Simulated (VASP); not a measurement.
# WS2 (P6_3/mmc) in VASP: further runs, part 2 of 2

VASP 6.6.1. Earlier steps stand in the parts before.

## (4) Relaxation of cell and atoms, PBE, target pressure 10 GPa, at which the enthalpy is minimised

This run uses another cell than the first one, of 18.24 Å³/atom.

Input file INCAR:

```
  PREC = Accurate
  ENCUT = 600
  EDIFF = 1E-7
  ISMEAR = -1
  SIGMA = 0.05
  LREAL = False
  LASPH = True
  NELM = 60
  ALGO = Normal
  ISIF = 3
  LWAVE = False
  LCHARG = False
  GGA = PE
  IBRION = 2
  NSW = 60
  EDIFFG = -0.01
  PSTRESS = 100.0
```

Input file KPOINTS:

```
Automatic mesh
0
Gamma
  10 10 3
```

Input file POSCAR:

```
WS2
1.0
    3.1800000000      0.0000000000      0.0000000000
   -1.5900000000      2.7539607840      0.0000000000
    0.0000000000      0.0000000000     12.5000000000
W S
2 4
Direct
    0.6666666667      0.3333333333      0.7500000000
    0.3333333333      0.6666666667      0.2500000000
    0.6666666667      0.3333333333      0.3750000000
    0.3333333333      0.6666666667      0.8750000000
    0.6666666667      0.3333333333      0.1250000000
    0.3333333333      0.6666666667      0.6250000000
```

Command:

```console
> cat potpaw_PBE.64/W_sv/POTCAR potpaw_PBE.64/S/POTCAR > POTCAR
> mpirun -np 1 vasp_std > vasp.out
```

It took 21 min on 1 thread of Intel Xeon Platinum 8259CL at 2.50GHz (Skylake/Cascade Lake), shared host; peak memory 0.32 GiB.

It converged, with:

```yaml
Free_energy: -46.8881 eV
Relaxed_volume: 16.26 Å³/atom
Relaxed_cell: a = 3.114 Å, b = 3.114 Å, c = 11.617 Å, α = 90.00°, β = 90.00°, γ = 120.00°
Space_group_after_relaxing_to_0.1_Å: P6_3/mmc (No. 194)
Energy_change_on_relaxing_the_run_minimises_the_enthalpy: +65.8 meV/atom
Ionic_steps: 14
Pressure_after_relaxing: 10.0 GPa
Largest_force_after_relaxing: 0.007 eV/Å
Band_gap_on_the_k_mesh: 0.70 eV (least direct gap 2.10 eV)
```

Forces on the atoms (eV/Å):
```
W    0.000  0.000  0.000
W    0.000  0.000  0.000
S    0.000  0.000 -0.007
S    0.000  0.000 -0.007
S    0.000  0.000  0.007
S    0.000  0.000  0.007
```

The path:
```tsv
step	energy change (eV)	largest force (eV/Å)	pressure (GPa)	volume (Å³)
1	0.0000	0.1307	2.28	109.47
2	1.1575	2.5576	29.32	96.12
3	0.1751	0.8815	10.13	104.65
4	0.2219	0.3071	9.62	102.51
5	0.2593	0.1273	9.49	101.82
6	0.3180	0.1588	10.49	99.67
7	0.4575	0.1797	12.40	96.70
8	0.3543	0.6985	3.94	99.32
9	0.4043	0.0642	9.99	97.40
10	0.3984	0.0211	10.11	97.48
11	0.4000	0.0082	10.07	97.45
12	0.3939	0.0176	9.91	97.55
13	0.3960	0.0145	9.96	97.52
14	0.3949	0.0073	9.98	97.53
```

Final structure:
```cif
data_structure
_symmetry_space_group_name_H-M 'P 1'
_symmetry_Int_Tables_number 1
_cell_length_a 3.1137
_cell_length_b 3.1137
_cell_length_c 11.6167
_cell_angle_alpha 90.000
_cell_angle_beta 90.000
_cell_angle_gamma 120.000
_cell_volume 97.53
loop_
_atom_site_label
_atom_site_type_symbol
_atom_site_fract_x
_atom_site_fract_y
_atom_site_fract_z
_atom_site_occupancy
W1 W 0.66667 0.33333 0.75000 1
W2 W 0.33333 0.66667 0.25000 1
S1 S 0.66667 0.33333 0.38590 1
S2 S 0.33333 0.66667 0.88590 1
S3 S 0.66667 0.33333 0.11410 1
S4 S 0.33333 0.66667 0.61410 1
```

Levels at points of the mesh, in eV from the valence-band top:
```tsv
k point	band 22	band 23	band 24	band 25	band 26	band 27	band 28	band 29	band 30	band 31
(0.00, 0.00, 0.00)	-2.27	-2.27	-1.61	-1.17	0.00	2.10	2.10	2.19	2.19	2.21
(0.50, 0.00, 0.00)	-2.97	-2.24	-2.07	-1.78	-1.72	2.30	2.39	2.41	2.95	2.95
```

Caveat: the cell is relaxed towards a set pressure, so the run minimises the enthalpy, not the energy; spin-orbit coupling is left out, which moves the levels of the heavy elements; an odd mesh through Γ misses points on the zone boundary, where band edges can lie.

## (5) Relaxation of cell and atoms, PBE, target pressure 20 GPa, at which the enthalpy is minimised

This run uses another cell than the first one, of 18.24 Å³/atom.

Input file INCAR:

```
PREC = Accurate
ENCUT = 600
EDIFF = 1E-6
ISMEAR = -1
SIGMA = 0.05
LREAL = F
LASPH = T
NELM = 60
ALGO = Normal
ISIF = 3
LWAVE = F
LCHARG = F
GGA = PE
IBRION = 2
NSW = 60
EDIFFG = -0.01
PSTRESS = 200.0
```

Input file KPOINTS:

```
regular mesh
0
Gamma
  10 10 3
```

POSCAR is that of step 4.

Command:

```console
> cat potpaw_PBE.64/W_sv/POTCAR potpaw_PBE.64/S/POTCAR > POTCAR
> mpirun -np 1 vasp_std > vasp.out
```

It took 25 min on 1 thread of Intel Xeon Platinum 8259CL at 2.50GHz (Skylake/Cascade Lake), shared host; peak memory 0.33 GiB.

The run converged. Its results:

```yaml
Free_energy: -46.2421 eV
Relaxed_volume: 15.08 Å³/atom
Relaxed_cell: a = 3.056 Å, b = 3.056 Å, c = 11.188 Å, α = 90.00°, β = 90.00°, γ = 120.00°
Space_group_after_relaxing_to_0.1_Å: P6_3/mmc (No. 194)
Energy_change_on_relaxing_the_run_minimises_the_enthalpy: +173.5 meV/atom
Ionic_steps: 12
Pressure_after_relaxing: 20.0 GPa
Largest_force_after_relaxing: 0.005 eV/Å
Band_gap_on_the_k_mesh: 0.39 eV (least direct gap 1.88 eV)
```

Forces on the atoms (eV/Å):
```
W    0.000  0.000  0.000
W    0.000  0.000  0.000
S    0.000  0.000 -0.005
S    0.000  0.000 -0.005
S    0.000  0.000  0.005
S    0.000  0.000  0.005
```

Step by step:
```
step  energy change (eV)  largest force (eV/Å)  pressure (GPa)  volume (Å³)
   1              0.0000                0.1307            2.28       109.47
   2              6.8671                7.9755           96.78        80.51
   3              0.5379                1.7303           18.63       100.61
   4              0.6069                1.8537           19.97       100.03
   5              0.7646                0.7050           19.77        95.69
   6              0.9614                0.2228           20.01        93.83
   7              1.0330                0.0749           20.74        90.90
   8              1.1654                0.0549           21.66        89.52
   9              0.8933                0.2600           16.39        91.76
  10              1.0471                0.1396           19.50        90.42
  11              1.0392                0.1255           20.51        90.48
  12              1.0409                0.0046           19.99        90.46
```

Final structure:
```yaml
crystal:
  lattice:
    - [3.05552, 0.00000, 0.00000]
    - [-1.52776, 2.64616, 0.00000]
    - [0.00000, 0.00000, 11.18751]
  atoms:
    - { symbol: W, position: [0.66667, 0.33333, 0.75000] }
    - { symbol: W, position: [0.33333, 0.66667, 0.25000] }
    - { symbol: S, position: [0.66667, 0.33333, 0.39160] }
    - { symbol: S, position: [0.33333, 0.66667, 0.89160] }
    - { symbol: S, position: [0.66667, 0.33333, 0.10840] }
    - { symbol: S, position: [0.33333, 0.66667, 0.60840] }
```

Levels at points of the mesh, in eV from the valence-band top:
```
           k point  band 24  band 25  band 26  band 27  band 28  band 29
(0.00, 0.00, 0.00)    -2.03    -0.92     0.00     1.89     1.89     2.14
(0.50, 0.00, 0.00)    -2.39    -1.92    -1.75     2.23     2.41     2.52
```

Caveat: the cell is relaxed towards a set pressure, so the run minimises the enthalpy, not the energy; the volume moved by over 15 % at a fixed basis, so the end points are rough; spin-orbit coupling is left out, which moves the levels of the heavy elements; an odd mesh through Γ misses points on the zone boundary, where band edges can lie.

## (6) Overview

```csv
level,cell,cutoff (eV),smearing,tolerance level,purpose,passes,dipole correction,gap on the mesh (eV),pressure (GPa)
PBE+D4,"relaxed from a = 3.126, b = 3.126, c = 12.288 Å, angles 90.0, 90.0, 120.0°, 6 atoms",690,gaussian 0.03 eV,standard,cell,3,-,1.01,0.0
PBE,"relaxed to 5 GPa from a = 3.180, b = 3.180, c = 12.500 Å, angles 90.0, 90.0, 120.0°, 6 atoms",600,fermi-dirac 0.05 eV,-,-,-,no,0.93,5.0
PBE,"relaxed to 10 GPa from a = 3.180, b = 3.180, c = 12.500 Å, angles 90.0, 90.0, 120.0°, 6 atoms",600,fermi-dirac 0.05 eV,-,-,-,no,0.70,10.0
PBE,"relaxed to 20 GPa from a = 3.180, b = 3.180, c = 12.500 Å, angles 90.0, 90.0, 120.0°, 6 atoms",600,fermi-dirac 0.05 eV,-,-,-,no,0.39,20.0
```

Alike in all rows: task relaxation of cell and atoms; potentials or basis VASP PAW PBE potentials, release 64 (W_sv, S); no spin polarisation; k mesh 10 × 10 × 3.

Caveats: spin-orbit coupling is left out, which moves the levels of the heavy elements; an odd mesh through Γ misses points on the zone boundary, where band edges can lie; the cell is relaxed towards a set pressure, so the run minimises the enthalpy, not the energy (at least some runs); this functional lacks dispersion, which binds the layers, so the pressure and a relaxed spacing across them are unreliable (at least some runs); the volume moved by over 15 % at a fixed basis, so the end points are rough (at least some runs).

Total energies depend on the potentials used, so only differences within one code and one set of settings carry meaning.
